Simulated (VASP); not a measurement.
# GaSb (I-4m2) in VASP: notebook

Runs on GaSb. Level: PBE. Tasks: single point.

All numbers are computed with VASP 6.6.1; they aren't measurements. Logs are shortened: lines on timing, memory, paths and dates and some standing lists are left out, and cuts for length are marked.

## Step 1: The cell of the first run

The structure is tetragonal, space group I-4m2 (No. 119). The conventional cell has a = 5.403 Å, b = 5.403 Å, c = 2.783 Å, α = 90.00°, β = 90.00°, γ = 90.00°. Ga (site symmetry -4m2) has 2 Ga at 2.78 Å and 8 Sb at 2.79 to 3.41 Å within 3.7 Å. Sb (site symmetry -4m2) has 2 Sb at 2.78 Å and 8 Ga at 2.79 to 3.41 Å within 3.7 Å.

## Step 2: Single point, PBE

Contents of INCAR:

```
  PREC = Accurate
  ENCUT = 520
  EDIFF = 1E-7
  ISMEAR = 0
  SIGMA = 0.15
  LREAL = False
  LASPH = True
  NELM = 100
  ALGO = Normal
  ISIF = 2
  LWAVE = False
  LCHARG = False
  GGA = PE
  NBANDS = 16
```

Contents of KPOINTS:

```
Automatic mesh
0
Gamma
  16 16 16
```

Contents of POSCAR:

```
GaSb
1.0
   -2.7014000000      2.7014000000      1.3914000000
    2.7014000000     -2.7014000000      1.3914000000
    2.7014000000      2.7014000000     -1.3914000000
Ga Sb
1 1
Direct
    0.2500000000      0.7500000000      0.5000000000
    0.0000000000      0.0000000000      0.0000000000
```

Potentials or basis: VASP PAW PBE potentials, release 64 (Ga_d, Sb).

On the command line:

```console
> cat potpaw_PBE.64/Ga_d/POTCAR potpaw_PBE.64/Sb/POTCAR > POTCAR
> mpirun -np 1 vasp_std > vasp.out
```

OUTCAR:

```text
PREC = Accurate
   ENCUT = 520
   EDIFF = 1E-7
   ISMEAR = 0
   LREAL = False
   LASPH = True
   NELM = 100
   ISIF = 2
   GGA = PE

 ion  position               nearest neighbor table
   1  0.250  0.750  0.500-   2 2.79   2 2.79   2 2.79   2 2.79
   2  0.000  0.000  0.000-   1 2.79   1 2.79   1 2.79   1 2.79

  LATTYP: Found a body centered tetragonal cell.
 ALAT       =     5.4028000000
 C/A-ratio  =     0.5150662619

  Lattice vectors:

 A1 = (  -2.7014000000,   2.7014000000,   1.3914000000)
 A2 = (   2.7014000000,  -2.7014000000,   1.3914000000)
 A3 = (   2.7014000000,   2.7014000000,  -1.3914000000)

Analysis of symmetry for initial positions (statically):
=====================================================================
 Subroutine PRICEL returns:
 Original cell was already a primitive cell.

 Routine SETGRP: Setting up the symmetry group for a
 body centered tetragonal supercell.

 Subroutine GETGRP returns: Found  8 space group operations
 (whereof  8 operations were pure point group operations)
 out of a pool of 16 trial point group operations.

The static configuration has the point symmetry D_2d.

Analysis of symmetry for dynamics (positions and initial velocities):
=====================================================================
 Subroutine PRICEL returns:
 Original cell was already a primitive cell.

 Routine SETGRP: Setting up the symmetry group for a
 body centered tetragonal supercell.

 Subroutine GETGRP returns: Found  8 space group operations
 (whereof  8 operations were pure point group operations)
 out of a pool of 16 trial point group operations.

The dynamic configuration has the point symmetry D_2d.

 Subroutine INISYM returns: Found  8 space group operations
 (whereof  8 operations are pure point group operations),
 and found     1 'primitive' translations

----------------------------------------------------------------------------------------

                                     Primitive cell

  volume of cell :      40.6153

  direct lattice vectors                    reciprocal lattice vectors
    -2.701400000  2.701400000  1.391400000     0.000000000  0.185089213  0.359350295
     2.701400000 -2.701400000  1.391400000     0.185089213  0.000000000  0.359350295
     2.701400000  2.701400000 -1.391400000     0.185089213  0.185089213  0.000000000

  length of vectors
     4.065847744  4.065847744  4.065847744     0.404216094  0.404216094  0.261755675

  position of ions in fractional coordinates (direct lattice)
     0.250000000  0.750000000  0.500000000
     0.000000000  0.000000000  0.000000000

  ion indices of the primitive-cell ions
   primitive index   ion index
                 1           1
                 2           2

----------------------------------------------------------------------------------------

 KPOINTS: Automatic mesh

Automatic generation of k-mesh.
 Grid dimensions read from file:
 generate k-points for:   16   16   16

 Generating k-lattice:

  Cartesian coordinates                     Fractional coordinates (reciprocal lattice)
     0.000000000  0.011568076  0.022459393     0.062500000  0.000000000  0.000000000
     0.011568076  0.000000000  0.022459393     0.000000000  0.062500000  0.000000000
     0.011568076  0.011568076  0.000000000     0.000000000  0.000000000  0.062500000

  Length of vectors
     0.025263506  0.025263506  0.016359730

  Shift w.r.t. Gamma in fractional coordinates (k-lattice)
     0.000000000  0.000000000  0.000000000

 Subroutine IBZKPT returns following result:
 ===========================================

 Found    349 irreducible k-points:

 Following reciprocal coordinates:
            Coordinates               Weight
  0.000000  0.000000  0.000000      1.000000
  0.062500  0.000000  0.000000      8.000000
  0.125000  0.000000  0.000000      8.000000
  0.187500  0.000000  0.000000      8.000000
  0.250000  0.000000  0.000000      8.000000
  0.312500  0.000000  0.000000      8.000000
[... 16 lines left out ...]
 -0.125000  0.062500  0.000000     16.000000
 -0.062500  0.062500  0.000000      4.000000
 [... further k-points ...]
   k-points           NKPTS =    349   k-points in BZ     NKDIM =    349   number of bands    NBANDS=     16
   number of dos      NEDOS =    301   number of ions     NIONS =      2
   total plane-waves  NPLWV =  27000
   dimension x,y,z NGX =    30 NGY =   30 NGZ =   30
   dimension x,y,z NGXF=    60 NGYF=   60 NGZF=   60
   ions per type =               1   1
   NGX,Y,Z   is equivalent  to a cutoff of  12.27, 12.27, 12.27 a.u.
   NGXF,Y,Z  is equivalent  to a cutoff of  24.53, 24.53, 24.53 a.u.
 SYSTEM =  unknown system
   PREC   = accura    normal or accurate (medium, high low for compatibility)
   ISTART =      0    job   : 0-new  1-cont  2-samecut
   ICHARG =      2    charge: 1-file 2-atom 10-const
   ISPIN  =      1    spin polarized calculation?
   LNONCOLLINEAR =      F non collinear calculations
   LSORBIT =      F    spin-orbit coupling
   LASPH  =      T    aspherical Exc in radial PAW
   ENCUT  =  520.0 eV  38.22 Ry    6.18 a.u.   7.56  7.56  7.56*2*pi/ulx,y,z
   NELM   =    100;   NELMIN=  2; NELMDL= -5     # of ELM steps
   EDIFF  = 0.1E-06   stopping-criterion for ELM
   LREAL  =      F    real-space projection
   EDIFFG = 0.1E-05   stopping-criterion for IOM
   NSW    =      0    number of steps for IOM
   IBRION =     -1    ionic relax: 0-MD 1-quasi-New 2-CG
   NFREE  =      0    steps in history (QN), initial steepest desc. (CG)
   ISIF   =      2    stress and relaxation
   ISYM   =      2    0-nonsym 1-usesym 2-fastsym
   POTIM  = 0.5000    time-step for ionic-motion
   TEBEG  =    0.0;   TEEND  =   0.0 temperature during run
   PSTRESS=    0.0 pullay stress
   NELECT =      18.0000    total number of electrons
   NUPDOWN=      -1.0000    fix difference up-down
   EMIN   =  10.00;   EMAX   =-10.00  energy-range for DOS
   EFERMI =   0.00;   METHOD = LEGACY
   ISMEAR =     0;   SIGMA  =   0.15  broadening in eV -4-tet -1-fermi 0-gaus
   EFERMI_NEDOS =   21; number of points for ismear=-14 and -15
   IALGO  =     38    algorithm
   IMIX   =      4    mixing-type and parameters
     AMIX     =   0.40;   BMIX     =  1.00
     AMIX_MAG =   1.60;   BMIX_MAG =  1.00
  volume/ion in A,a.u.               =      20.31       137.04
  Fermi-wavevector in a.u.,A,eV,Ry     =   1.248157  2.358674 21.196446  1.557895
  Thomas-Fermi vector in A             =   2.382256
   LORBIT       =      0    0 simple, 1 ext, 2 COOP (PROOUT), +10 PAW based schemes
   GGA     = PE    functional components
   LHFCALC =     F    Hartree Fock is set to
   AEXX    =    0.0000 exact exchange contribution
   IVDW    =     0    specifies the selected vdW correction
   LEPSILON=     F    determine dielectric tensor
   LRPA    =     F    only Hartree local field effects (RPA)
 non-spin polarized calculation
 Gauss-broadening in eV      SIGMA  =   0.15
  energy-cutoff  :      520.00
  volume of cell :       40.62
 maximum number of plane-waves:      1133
   NGX = 15   NGY = 15   NGZ = 15

 number of electron      18.0000011 magnetization

 Free energy of the ion-electron system (eV)
  ---------------------------------------------------
  ext. energy  EPLUGINS =         0.00000000
  ---------------------------------------------------
  free energy    TOTEN  =        -6.62226129 eV

  energy without entropy =       -6.61552395  energy(sigma->0) =       -6.61889262

 E-fermi :   8.6798     XC(G=0): -11.0424

 val. band max:        8.6712186755   @ k =   0.3750   0.3750   0.1250
 cond. band min:       8.6800323616   @ k =   0.4375   0.3125   0.0625
 fundamental gap:      0.0088136862
 Fermi energy:         8.6797719084

 k-point     1 :       0.0000    0.0000    0.0000
  band No.  band energies     occupation
      1      -6.5629      2.00000
      2      -6.3801      2.00000
      3      -6.3779      2.00000
      4      -6.2655      2.00000
      5      -6.2655      2.00000
      6      -4.7872      2.00000
[... 8 lines left out ...]
     15      19.5649      0.00000
     16      19.8193      0.00000

 k-point     2 :       0.0625    0.0000    0.0000
  band No.  band energies     occupation
      1      -6.5496      2.00000
      2      -6.3803      2.00000
      3      -6.3762      2.00000
      4      -6.2719      2.00000
      5      -6.2719      2.00000
      6      -4.6890      2.00000
[... 8 lines left out ...]
     15      19.0989      0.00000
     16      20.1736      0.00000

 k-point     3 :       0.1250    0.0000    0.0000
  band No.  band energies     occupation
      1      -6.5116      2.00000
      2      -6.3811      2.00000
      3      -6.3712      2.00000
      4      -6.2906      2.00000
      5      -6.2902      2.00000
      6      -4.3940      2.00000
[... 8 lines left out ...]
     15      18.8331      0.00000
     16      18.8935      0.00000

 k-point     4 :       0.1875    0.0000    0.0000
  band No.  band energies     occupation
      1      -6.4549      2.00000
      2      -6.3822      2.00000
      3      -6.3643      2.00000
      4      -6.3182      2.00000
      5      -6.3168      2.00000
      6      -3.9015      2.00000
[... 8 lines left out ...]
     15      17.8455      0.00000
     16      18.0039      0.00000
[... 324 lines left out ...]
 k-point    22 :      -0.1875    0.0625    0.0000
  band No.  band energies     occupation
      1      -6.5096      2.00000
      2      -6.3849      2.00000
      3      -6.3695      2.00000
      4      -6.2909      2.00000
      5      -6.2896      2.00000
      6      -4.2857      2.00000
[... 8 lines left out ...]
     15      18.8999      0.00000
     16      19.4431      0.00000

 k-point    23 :      -0.1250    0.0625    0.0000
  band No.  band energies     occupation
      1      -6.5481      2.00000
      2      -6.3830      2.00000
      3      -6.3748      2.00000
      4      -6.2721      2.00000
      5      -6.2714      2.00000
      6      -4.6169      2.00000
[... 8 lines left out ...]
     15      19.4485      0.00000
     16      20.4963      0.00000

 k-point    24 :      -0.0625    0.0625    0.0000
  band No.  band energies     occupation
      1      -6.5621      2.00000
      2      -6.3814      2.00000
      3      -6.3772      2.00000
      4      -6.2656      2.00000
      5      -6.2651      2.00000
      6      -4.7512      2.00000
[... 8 lines left out ...]
     15      19.7351      0.00000
     16      19.7671      0.00000

 [... further k-points ...]
[... 5 lines left out ...]
  --------------------------------------------------------------------------------------
  -------------------------------------------------------------------------------------
  Total        2.6105290      2.6105290      5.9128658      0.0000000      0.0000000      0.0000000
  in kB      102.9791533    102.9791533    233.2484810      0.0000000      0.0000000      0.0000000
  external PRESSURE =     146.4022625 kB  Pullay stress =       0.0000000 kB

 VOLUME and BASIS-vectors are now :
 -----------------------------------------------------------------------------
  energy-cutoff  :      520.00
  volume of cell :       40.62
      direct lattice vectors                 reciprocal lattice vectors
    -2.701400000  2.701400000  1.391400000     0.000000000  0.185089213  0.359350295
     2.701400000 -2.701400000  1.391400000     0.185089213  0.000000000  0.359350295
     2.701400000  2.701400000 -1.391400000     0.185089213  0.185089213  0.000000000

 POSITION                                       TOTAL-FORCE (eV/Angst)
 -----------------------------------------------------------------------------------
      2.70140     -0.00000      0.69570        -0.000000     -0.000000      0.000000
      0.00000      0.00000      0.00000         0.000000      0.000000     -0.000000
 -----------------------------------------------------------------------------------
    total drift:                                0.000000     -0.000000      0.000000

  FREE ENERGIE OF THE ION-ELECTRON SYSTEM (eV)
  ---------------------------------------------------
  free  energy   TOTEN  =        -6.6222612865 eV

  energy  without entropy=       -6.6155239456  energy(sigma->0) =       -6.61889262
```

Wall time 1.9 min (1 thread of AMD EPYC 9R45 (Zen 5), shared host); peak memory 0.33 GiB.

What came out:

```
Free energy            : -6.6223 eV
Pressure               : 14.6 GPa
Band gap on the k mesh : zero (bands 9 and 10 overlap by 4.79 eV)
```

Caveat: the stress differs along the axes, from 10 to 23 GPa; spin-orbit coupling is left out, which moves the levels of the heavy elements.

## Step 3: Single point, PBE

This run uses another cell than the first one, of 20.74 Å³/atom.

Contents of INCAR:

```
  PREC = Accurate
  ENCUT = 520
  EDIFF = 1E-7
  ISMEAR = 0
  SIGMA = 0.15
  LREAL = F
  LASPH = T
  NELM = 60
  ALGO = Normal
  ISIF = 2
  LWAVE = F
  LCHARG = T
  GGA = PE
  LELF = T
  LVHAR = T
  NBANDS = 16
```

KPOINTS is that of step 2.

Contents of POSCAR:

```
GaSb
1.0
   -2.6276500000      2.6276500000      1.5021000000
    2.6276500000     -2.6276500000      1.5021000000
    2.6276500000      2.6276500000     -1.5021000000
Ga Sb
1 1
Direct
    0.2500000000      0.7500000000      0.5000000000
    0.0000000000      0.0000000000      0.0000000000
```

Potentials or basis: VASP PAW PBE potentials, release 64 (Ga_d, Sb).

On the command line:

```console
> cat potpaw_PBE.64/Ga_d/POTCAR potpaw_PBE.64/Sb/POTCAR > POTCAR
> mpirun -np 1 vasp_std > vasp.out
```

OUTCAR:

```text
PREC = Accurate
   ENCUT = 520
   EDIFF = 1E-7
   ISMEAR = 0
   LREAL = F
   LASPH = T
   NELM = 60
   ISIF = 2
   GGA = PE

 ion  position               nearest neighbor table
   1  0.250  0.750  0.500-   2 2.73   2 2.73   2 2.73   2 2.73
   2  0.000  0.000  0.000-   1 2.73   1 2.73   1 2.73   1 2.73

  LATTYP: Found a body centered tetragonal cell.
 ALAT       =     5.2553000000
 C/A-ratio  =     0.5716514757

  Lattice vectors:

 A1 = (  -2.6276500000,   2.6276500000,   1.5021000000)
 A2 = (   2.6276500000,  -2.6276500000,   1.5021000000)
[... 625 lines left out ...]
      3      -6.6703      2.00000
      4      -6.6095      2.00000
      5      -6.6088      2.00000
      6      -4.7307      2.00000
[... 8 lines left out ...]
     15      18.8885      0.00000
     16      19.6519      0.00000

 [... further k-points ...]
[... 5 lines left out ...]
  --------------------------------------------------------------------------------------
  -------------------------------------------------------------------------------------
  Total        3.0722621      3.0722621      2.7808479      0.0000000      0.0000000      0.0000000
  in kB      118.6519760    118.6519760    107.3974430      0.0000000      0.0000000      0.0000000
  external PRESSURE =     114.9004650 kB  Pullay stress =       0.0000000 kB

 VOLUME and BASIS-vectors are now :
 -----------------------------------------------------------------------------
  energy-cutoff  :      520.00
  volume of cell :       41.49
      direct lattice vectors                 reciprocal lattice vectors
    -2.627650000  2.627650000  1.502100000     0.000000000  0.190284094  0.332867319
     2.627650000 -2.627650000  1.502100000     0.190284094  0.000000000  0.332867319
     2.627650000  2.627650000 -1.502100000     0.190284094  0.190284094  0.000000000

 POSITION                                       TOTAL-FORCE (eV/Angst)
 -----------------------------------------------------------------------------------
      2.62765      0.00000      0.75105         0.000000     -0.000000      0.000000
      0.00000      0.00000      0.00000        -0.000000      0.000000     -0.000000
 -----------------------------------------------------------------------------------
    total drift:                                0.000001     -0.000001      0.000000

  FREE ENERGIE OF THE ION-ELECTRON SYSTEM (eV)
  ---------------------------------------------------
  free  energy   TOTEN  =        -6.7803644617 eV

  energy  without entropy=       -6.7728393568  energy(sigma->0) =       -6.77660191
```

stdout:

```text
POSCAR found type information on POSCAR GaSb
 POSCAR found :  2 types and       2 ions
 scaLAPACK will be used
 LDA part: xc-table for (Slater+PW92), standard interpolation
 POSCAR, INCAR and KPOINTS ok, starting setup
 FFT: planning ... GRIDC
 FFT: planning ... GRID_SOFT
 FFT: planning ... GRID
 WAVECAR not read
 entering main loop
```

Run time: 97 s. Hardware: 1 thread of AMD EPYC 9R45 (Zen 5), shared host; peak memory 0.33 GiB.

Results:

```yaml
Free_energy: -6.7804 eV
Pressure: 11.5 GPa
Band_gap_on_the_k_mesh: zero (bands 9 and 10 overlap by 5.63 eV)
```

Stress tensor (GPa, compression positive):
```
11.87  0.00  0.00
 0.00 11.87  0.00
 0.00  0.00 10.74
```

Levels at points of the mesh, in eV from the Fermi level:
```
           k point  band 6  band 7  band 8  band 9  band 10  band 11  band 12  band 13
(0.00, 0.00, 0.00)  -13.17   -2.58   -2.33   -2.33     3.08     6.16     7.90     7.90
(0.50, 0.00, 0.00)   -8.56   -6.40   -2.56   -1.79    -1.39     2.15     3.64     5.73
(0.50, 0.50, 0.00)  -11.38   -9.05   -0.06    1.72     2.49     2.51     5.34     7.11
(0.50, 0.50, 0.50)   -9.78   -6.43   -5.95   -5.95     4.06     5.40    11.96    11.96
```

Caveat: the cell stands under pressure; spin-orbit coupling is left out, which moves the levels of the heavy elements.
